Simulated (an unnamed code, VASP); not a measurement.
## Pt: VASP beside the unnamed code

The input INCAR:

```
  ALGO = Normal
  EDIFF = 1E-7
  ENCUT = 520
  GGA = RE
  ISIF = 2
  ISMEAR = -1
  ISPIN = 2
  LASPH = True
  LCHARG = True
  LELF = True
  LMAXMIX = 4
  LORBIT = 11
  LREAL = False
  LVHAR = True
  LWAVE = False
  MAGMOM = 1
  NBANDS = 15
  NELM = 150
  PREC = Accurate
  SIGMA = 0.05
```

Contents of KPOINTS:

```
k-points
0
Gamma
  22 22 22
```

Contents of POSCAR:

```
Pt
1.0
    0.0000000000      1.9381971344      1.9381971344
    1.9381971344      0.0000000000      1.9381971344
    1.9381971344      1.9381971344      0.0000000000
Pt
1
Direct
    0.0000000000      0.0000000000      0.0000000000
```

Input for the unnamed code:

```yaml
crystal:
  lattice:
    - [0.0, 1.9381971344, 1.9381971344]
    - [1.9381971344, 0.0, 1.9381971344]
    - [1.9381971344, 1.9381971344, 0.0]
  atoms:
    - { symbol: Pt, position: [0.0, 0.0, 0.0], spin: 1.0 }
hamiltonian:
  xc: revpbe
  pseudopotentials:
    kind: paw
    paw:
      Pt: "pseudopotentials/Pt.paw"
basis:
  ecutwfc: 420
  fft_grid_basis: typed
kpoints:
  mp_grid: { grid: [22, 22, 22], shift: [0, 0, 0] }
magnetization:
  spin_polarized: true
scf:
  occupations: { method: fermi_dirac, width: 0.05 }
output:
  stress: true
```

Alike in both runs: task single point; functional revPBE; k mesh 22 × 22 × 22; occupations fermi-dirac, width 0.05 eV; collinear spin.

```csv
,VASP,unnamed code
version,VASP 6.6.1,unnamed code
potentials or method,"VASP PAW PBE potentials, release 64 (Pt)","plane waves (420 eV) with PAW, scalar-relativistic"
plane-wave cutoff (eV),520,420
valence electrons in the cell,10,18
```

The unnamed code gave:

| Quantity | Value |
| --- | --- |
| pressure (GPa) | 24.8 |
| net moment per atom (μB) | 0.00 |

Q: What did VASP give for the same quantities?

A: Pressure (GPa): 24.1; net moment per atom (μB): 0.00.

VASP's potentials were made for PBE, not for revPBE. VASP's potentials hold 10 valence electrons a cell and the unnamed code's 18, so a difference there can come from the potentials and not from the codes. The unnamed code's warnings: seeded moment not kept.

Neither program's run includes spin-orbit coupling.
